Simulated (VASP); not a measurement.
# Au (P6_3/mmc) in VASP: single point with PBE+D3(BJ)

Aim: the single point of Au with PBE+D3(BJ).

All numbers are computed with VASP 6.6.1; they aren't measurements. Logs are shortened: lines on timing, memory, paths and dates and some standing lists are left out, and cuts for length are marked.

## (1) The cell of the first run

It takes space group P6_3/mmc (No. 194, hexagonal). The conventional cell has a = 3.420 Å, b = 3.420 Å, c = 5.394 Å, α = 90.00°, β = 90.00°, γ = 120.00°. Within 4.4 Å of Au (site symmetry -6m2) lie 12 Au at 3.34 to 3.42 Å.

## (2) Single point, PBE+D3(BJ)

INCAR reads:

```
SYSTEM = Au
  PREC = Accurate
  ENCUT = 520
  EDIFF = 1E-7
  ISMEAR = 0
  SIGMA = 0.1
  LREAL = .FALSE.
  LASPH = .TRUE.
  NELM = 60
  ALGO = Fast
  ISIF = 2
  LWAVE = .FALSE.
  LCHARG = .FALSE.
  GGA = PE
  IVDW = 12
  NBANDS = 18
```

KPOINTS reads:

```
regular mesh
0
G
  6 6 4
  0 0 0
```

POSCAR reads:

```
Au
1.0
    3.4203654248      0.0000000000      0.0000000000
   -1.7101827124      2.9621233481      0.0000000000
    0.0000000000      0.0000000000      5.3936465505
Au
2
Direct
    0.6666666667      0.3333333333      0.7500000000
    0.3333333333      0.6666666667      0.2500000000
```

Potentials or basis: VASP PAW PBE potentials, release 64 (Au).

Run with:

```console
$ cat potpaw_PBE.64/Au/POTCAR > POTCAR
$ mpirun -np 1 vasp_std > vasp.out
```

OUTCAR:

```text
SYSTEM = Au
   PREC = Accurate
   ENCUT = 520
   EDIFF = 1E-7
   ISMEAR = 0
   LREAL = .FALSE.
   LASPH = .TRUE.
   NELM = 60
   ISIF = 2
   GGA = PE
   IVDW = 12
 IVDW          = 12

 ion  position               nearest neighbor table
   1  0.667  0.333  0.750-   2 3.34   2 3.34   2 3.34   2 3.34   2 3.34   2 3.34
   2  0.333  0.667  0.250-   1 3.34   1 3.34   1 3.34   1 3.34   1 3.34   1 3.34

  LATTYP: Found a hexagonal cell.
 ALAT       =     3.4203654248
 C/A-ratio  =     1.5769211416

  Lattice vectors:

 A1 = (   3.4203654248,   0.0000000000,   0.0000000000)
 A2 = (  -1.7101827124,   2.9621233481,   0.0000000000)
 A3 = (   0.0000000000,   0.0000000000,   5.3936465505)

Analysis of symmetry for initial positions (statically):
=====================================================================
 Subroutine PRICEL returns:
 Original cell was already a primitive cell.

 Routine SETGRP: Setting up the symmetry group for a
 hexagonal supercell.

 Subroutine GETGRP returns: Found 24 space group operations
 (whereof 12 operations were pure point group operations)
 out of a pool of 24 trial point group operations.

The static configuration has the point symmetry D_3d.
 The point group associated with its full space group is D_6h.

Analysis of symmetry for dynamics (positions and initial velocities):
=====================================================================
 Subroutine PRICEL returns:
 Original cell was already a primitive cell.

 Routine SETGRP: Setting up the symmetry group for a
 hexagonal supercell.

 Subroutine GETGRP returns: Found 24 space group operations
 (whereof 12 operations were pure point group operations)
 out of a pool of 24 trial point group operations.

The dynamic configuration has the point symmetry D_3d.
 The point group associated with its full space group is D_6h.

 Subroutine INISYM returns: Found 24 space group operations
 (whereof 12 operations are pure point group operations),
 and found     1 'primitive' translations

----------------------------------------------------------------------------------------

                                     Primitive cell

  volume of cell :      54.6460

  direct lattice vectors                    reciprocal lattice vectors
     3.420365425  0.000000000  0.000000000     0.292366422  0.168797832  0.000000000
    -1.710182712  2.962123348  0.000000000     0.000000000  0.337595664  0.000000000
     0.000000000  0.000000000  5.393646550     0.000000000  0.000000000  0.185403324

  length of vectors
     3.420365425  3.420365425  5.393646550     0.337595664  0.337595664  0.185403324

  position of ions in fractional coordinates (direct lattice)
     0.666666667  0.333333333  0.750000000
     0.333333333  0.666666667  0.250000000

  ion indices of the primitive-cell ions
   primitive index   ion index
                 1           1
                 2           2

----------------------------------------------------------------------------------------

 KPOINTS: regular mesh

Automatic generation of k-mesh.
 Grid dimensions read from file:
 generate k-points for:    6    6    4

 Generating k-lattice:

  Cartesian coordinates                     Fractional coordinates (reciprocal lattice)
     0.048727737  0.028132972  0.000000000     0.166666667  0.000000000  0.000000000
     0.000000000  0.056265944  0.000000000     0.000000000  0.166666667  0.000000000
     0.000000000  0.000000000  0.046350831     0.000000000  0.000000000  0.250000000

  Length of vectors
     0.056265944  0.056265944  0.046350831

  Shift w.r.t. Gamma in fractional coordinates (k-lattice)
     0.000000000  0.000000000  0.000000000

 Subroutine IBZKPT returns following result:
 ===========================================

 Found     21 irreducible k-points:

 Following reciprocal coordinates:
            Coordinates               Weight
  0.000000  0.000000  0.000000      1.000000
  0.166667  0.000000  0.000000      6.000000
  0.333333  0.000000  0.000000      6.000000
  0.500000  0.000000  0.000000      3.000000
  0.166667  0.166667  0.000000      6.000000
  0.333333  0.166667  0.000000     12.000000
[... 13 lines left out ...]
  0.333333  0.166667  0.500000     12.000000
  0.333333  0.333333  0.500000      2.000000
   k-points           NKPTS =     21   k-points in BZ     NKDIM =     21   number of bands    NBANDS=     18
   number of dos      NEDOS =    301   number of ions     NIONS =      2
   total plane-waves  NPLWV =  31360
   dimension x,y,z NGX =    28 NGY =   28 NGZ =   40
   dimension x,y,z NGXF=    56 NGYF=   56 NGZF=   80
   ions per type =               2
   NGX,Y,Z   is equivalent  to a cutoff of  13.61, 13.61, 12.33 a.u.
   NGXF,Y,Z  is equivalent  to a cutoff of  27.22, 27.22, 24.66 a.u.
 SYSTEM =  Au
   PREC   = accura    normal or accurate (medium, high low for compatibility)
   ISTART =      0    job   : 0-new  1-cont  2-samecut
   ICHARG =      2    charge: 1-file 2-atom 10-const
   ISPIN  =      1    spin polarized calculation?
   LNONCOLLINEAR =      F non collinear calculations
   LSORBIT =      F    spin-orbit coupling
   LASPH  =      T    aspherical Exc in radial PAW
   ENCUT  =  520.0 eV  38.22 Ry    6.18 a.u.   6.36  6.36 10.03*2*pi/ulx,y,z
   NELM   =     60;   NELMIN=  2; NELMDL= -5     # of ELM steps
   EDIFF  = 0.1E-06   stopping-criterion for ELM
   LREAL  =      F    real-space projection
   EDIFFG = 0.1E-05   stopping-criterion for IOM
   NSW    =      0    number of steps for IOM
   IBRION =     -1    ionic relax: 0-MD 1-quasi-New 2-CG
   NFREE  =      0    steps in history (QN), initial steepest desc. (CG)
   ISIF   =      2    stress and relaxation
   ISYM   =      2    0-nonsym 1-usesym 2-fastsym
   POTIM  = 0.5000    time-step for ionic-motion
   TEBEG  =    0.0;   TEEND  =   0.0 temperature during run
   PSTRESS=    0.0 pullay stress
   NELECT =      22.0000    total number of electrons
   NUPDOWN=      -1.0000    fix difference up-down
   EMIN   =  10.00;   EMAX   =-10.00  energy-range for DOS
   EFERMI =   0.00;   METHOD = LEGACY
   ISMEAR =     0;   SIGMA  =   0.10  broadening in eV -4-tet -1-fermi 0-gaus
   EFERMI_NEDOS =   21; number of points for ismear=-14 and -15
   IALGO  =     68    algorithm
   IMIX   =      4    mixing-type and parameters
     AMIX     =   0.40;   BMIX     =  1.00
     AMIX_MAG =   1.60;   BMIX_MAG =  1.00
  volume/ion in A,a.u.               =      27.32       184.38
  Fermi-wavevector in a.u.,A,eV,Ry     =   1.208824  2.284346 19.881582  1.461255
  Thomas-Fermi vector in A             =   2.344420
   LORBIT       =      0    0 simple, 1 ext, 2 COOP (PROOUT), +10 PAW based schemes
   GGA     = PE    functional components
   LHFCALC =     F    Hartree Fock is set to
   AEXX    =    0.0000 exact exchange contribution
   IVDW    =    12    specifies the selected vdW correction
   LEPSILON=     F    determine dielectric tensor
   LRPA    =     F    only Hartree local field effects (RPA)
 non-spin polarized calculation
 RMM-DIIS sequential band-by-band and
 Gauss-broadening in eV      SIGMA  =   0.10
  energy-cutoff  :      520.00
  volume of cell :       54.65
 maximum number of plane-waves:      1496
 NGX is ok and might be reduce to    28
   NGX = 13   NGY = 13   NGZ = 21

 number of electron      22.0000000 magnetization

 Free energy of the ion-electron system (eV)
  ---------------------------------------------------
  ext. energy  EPLUGINS =         0.00000000
  ---------------------------------------------------
  free energy    TOTEN  =        -4.87272701 eV

  energy without entropy =       -4.87062747  energy(sigma->0) =       -4.87167724

 E-fermi :   3.1785     XC(G=0): -10.0539

 val. band max:        3.0560811880   @ k =   0.3333   0.1667   0.2500
 cond. band min:       3.7222945135   @ k =   0.5000   0.0000   0.0000
 fundamental gap:      0.6662133255
 Fermi energy:         3.1785284871

 k-point     1 :       0.0000    0.0000    0.0000
  band No.  band energies     occupation
      1      -2.4672      2.00000
      2      -0.6384      2.00000
      3       0.6040      2.00000
      4       0.6040      2.00000
      5       0.6121      2.00000
      6       0.7612      2.00000
[... 10 lines left out ...]
     17      18.5597      0.00000
     18      18.9762      0.00000

 k-point     2 :       0.1667    0.0000    0.0000
  band No.  band energies     occupation
      1      -1.9341      2.00000
      2      -0.3425      2.00000
      3       0.3978      2.00000
      4       0.6422      2.00000
      5       0.6759      2.00000
      6       0.7382      2.00000
[... 10 lines left out ...]
     17      17.8383      0.00000
     18      18.2718      0.00000

 k-point     3 :       0.3333    0.0000    0.0000
  band No.  band energies     occupation
      1      -0.7826      2.00000
      2      -0.2475      2.00000
      3       0.1039      2.00000
      4       0.5343      2.00000
      5       0.6905      2.00000
      6       0.7436      2.00000
[... 10 lines left out ...]
     17      14.7263      0.00000
     18      16.9717      0.00000

 k-point     4 :       0.5000    0.0000    0.0000
  band No.  band energies     occupation
      1      -0.4358      2.00000
      2      -0.3675      2.00000
      3      -0.1324      2.00000
      4       0.4450      2.00000
      5       0.8132      2.00000
      6       0.8999      2.00000
[... 312 lines left out ...]
      4       0.3280      2.00000
      5       0.5101      2.00000
      6       0.5101      2.00000
[... 10 lines left out ...]
     17      14.2394      0.00000
     18      14.2394      0.00000

 k-point    20 :       0.3333    0.1667    0.5000
  band No.  band energies     occupation
      1      -0.2724      2.00000
      2      -0.2724      2.00000
      3       0.2591      2.00000
      4       0.2591      2.00000
      5       0.8312      2.00000
      6       0.8312      2.00000
[... 10 lines left out ...]
     17      15.2855      0.00000
     18      15.2855      0.00000

 k-point    21 :       0.3333    0.3333    0.5000
  band No.  band energies     occupation
      1      -0.0780      2.00000
      2      -0.0780      2.00000
      3       0.3882      2.00000
      4       0.3882      2.00000
      5       0.7179      2.00000
      6       0.7179      2.00000
[... 10 lines left out ...]
     17      16.3505      0.00000
     18      16.3505      0.00000

------------------------ aborting loop because EDIFF is reached ----------------------------------------

 Edisp (eV)   -0.82528

 E8    (eV) :    -0.3722

  FORCE on cell =-STRESS in cart. coord.  units (eV):
  Direction    XX          YY          ZZ          XY          YZ          ZX
  --------------------------------------------------------------------------------------
  -------------------------------------------------------------------------------------
  Total      -6.03676    -6.03676    -6.74328     0.00000     0.00000     0.00000
  in kB    -176.99325  -176.99325  -197.70765     0.00000     0.00000     0.00000
  external pressure =     -183.90 kB  Pullay stress =        0.00 kB

 VOLUME and BASIS-vectors are now :
 -----------------------------------------------------------------------------
  energy-cutoff  :      520.00
  volume of cell :       54.65
      direct lattice vectors                 reciprocal lattice vectors
     3.420365425  0.000000000  0.000000000     0.292366422  0.168797832  0.000000000
    -1.710182712  2.962123348  0.000000000     0.000000000  0.337595664  0.000000000
     0.000000000  0.000000000  5.393646550     0.000000000  0.000000000  0.185403324

 POSITION                                       TOTAL-FORCE (eV/Angst)
 -----------------------------------------------------------------------------------
      1.71018      0.98737      4.04523        -0.000000      0.000000      0.000000
     -0.00000      1.97475      1.34841         0.000000     -0.000000      0.000000
 -----------------------------------------------------------------------------------
    total drift:                               -0.000000      0.000000     -0.000000

  FREE ENERGIE OF THE ION-ELECTRON SYSTEM (eV)
  ---------------------------------------------------
  free  energy   TOTEN  =        -5.6980082978 eV

  energy  without entropy=       -5.6959087505  energy(sigma->0) =       -5.69695852
```

Wall time 14 s (1 thread of Intel Xeon Platinum 8375C at 2.90GHz (Ice Lake), shared host); peak memory 0.18 GiB.

Results:

| Quantity | Value |
| --- | --- |
| Free energy | -5.6980 eV |
| Pressure | -18.4 GPa |
| Band gap on the k mesh | zero (band 11 reaches 5.50 eV, above the bottom of band 12 at 1.39 eV) |
| Dispersion energy per atom | -0.413 eV |

Stress tensor (GPa, compression positive):
```
-17.70   0.00   0.00
  0.00 -17.70   0.00
  0.00   0.00 -19.77
```

Levels at points of the mesh, in eV from the Fermi level:
```tsv
k point	band 8	band 9	band 10	band 11	band 12	band 13	band 14	band 15
(0.00, 0.00, 0.00)	-2.32	-2.32	-1.58	-1.58	1.24	1.72	13.38	13.38
(0.50, 0.00, 0.00)	-1.56	-1.45	-1.43	0.54	0.58	5.10	5.44	6.35
(0.00, 0.00, 0.50)	-2.57	-1.79	-1.79	-1.79	-1.79	9.12	9.12	14.06
(0.50, 0.00, 0.50)	-1.59	-1.49	-1.49	1.36	1.36	2.38	2.38	10.64
```

Caveat: spin-orbit coupling is left out, which moves the levels of the heavy elements; pairwise dispersion overbinds metals, which lowers pressure and volume.
